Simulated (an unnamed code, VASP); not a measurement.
# CaO: VASP beside the unnamed code

Contents of POSCAR:

```
CaO
1.0
    0.0000000000      2.3900334711      2.3900334711
    2.3900334711      0.0000000000      2.3900334711
    2.3900334711      2.3900334711      0.0000000000
Ca O
1 1
Direct
    0.0000000000      0.0000000000      0.0000000000
    0.5000000000      0.5000000000      0.5000000000
```

The input INCAR.step1:

```
SYSTEM = CaO
ALGO = Normal
EDIFF = 1E-5
ENCUT = 1480
GGA = PE
GGA_COMPAT = .False.
ISMEAR = -1
LASPH = .True.
LCHARG = .False.
LREAL = .False.
LWAVE = .True.
NBANDS = 15
NELM = 120
PREC = Accurate
SIGMA = 0.03
```

The input INCAR.step2:

```
SYSTEM = CaO
ALGO = Normal
BPARAM = 11.95
CPARAM = 0.0093
EDIFF = 1E-6
ENCUT = 1480
GGA_COMPAT = .False.
ISIF = 2
ISMEAR = -1
ISTART = 1
IVDW_NL = 2
LASPH = .True.
LCHARG = .False.
LMIXTAU = .True.
LREAL = .False.
LUSE_VDW = .True.
LWAVE = .False.
METAGGA = R2SCAN
NBANDS = 15
NELM = 120
PREC = Accurate
SIGMA = 0.03
```

KPOINTS

```
k-points
0
Gamma
  10 10 10
  0 0 0
```

Input for the unnamed code:

```yaml
crystal:
  lattice:
    - [0.0, 2.3900334711, 2.3900334711]
    - [2.3900334711, 0.0, 2.3900334711]
    - [2.3900334711, 2.3900334711, 0.0]
  atoms:
    - { symbol: Ca, position: [0.0, 0.0, 0.0] }
    - { symbol: O, position: [0.5, 0.5, 0.5] }
kpoints:
  mp_grid: { grid: [10, 10, 10] }
  band_path:
    path:
      - [0.0, 0.0, 0.0]
      - [0.5, 0.0, 0.5]
      - [0.625, 0.25, 0.625]
      - [0.375, 0.375, 0.75]
      - [0.5, 0.5, 0.5]
      - [0.5, 0.25, 0.75]
    npoints: 1
hamiltonian:
  xc: r2scan
  dispersion: rvv10
scf:
  occupations: { method: fermi_dirac, width: 0.03 }
  n_extra_bands: 4
output:
  forces: true
  stress: true
  eigenvalues: true
```

Alike in both runs: task single point; functional r2SCAN; dispersion rVV10; k mesh 10 × 10 × 10; occupations fermi-dirac, width 0.03 eV; no spin polarisation.

|  | VASP | unnamed code |
| --- | --- | --- |
| version | VASP 6.6.1 | unnamed code |
| potentials or method | VASP PAW PBE potentials, release 64 (Ca_sv, O_h) | plane waves, PAW |
| plane-wave cutoff (eV) | 1480 | 500 |
| valence electrons in the cell | 16 | 16 |

The unnamed code gave:

| Property | Result |
| --- | --- |
| gap on the k mesh at the Fermi level (eV) | 4.16 |
| pressure (GPa) | 0.0 |

Task: Which values does VASP return?

Result: gap on the k mesh at the Fermi level (eV): 4.15; pressure (GPa): 1.0.

VASP's potentials were made for PBE, not for r2SCAN.

How long it took:

- unnamed code: 2.8 s of wall time on 2 threads of an AMD EPYC 7R13 (Zen 3), started by `dft run input.yaml --threads 2 --pin off --max-ram 29491MiB --backend cpu --events-out ev --progress --plain --runs-dir out`.

Each run was timed once on a host shared with other jobs, which can slow it. A run may also have computed things that aren't shown. The unnamed code was a development build.
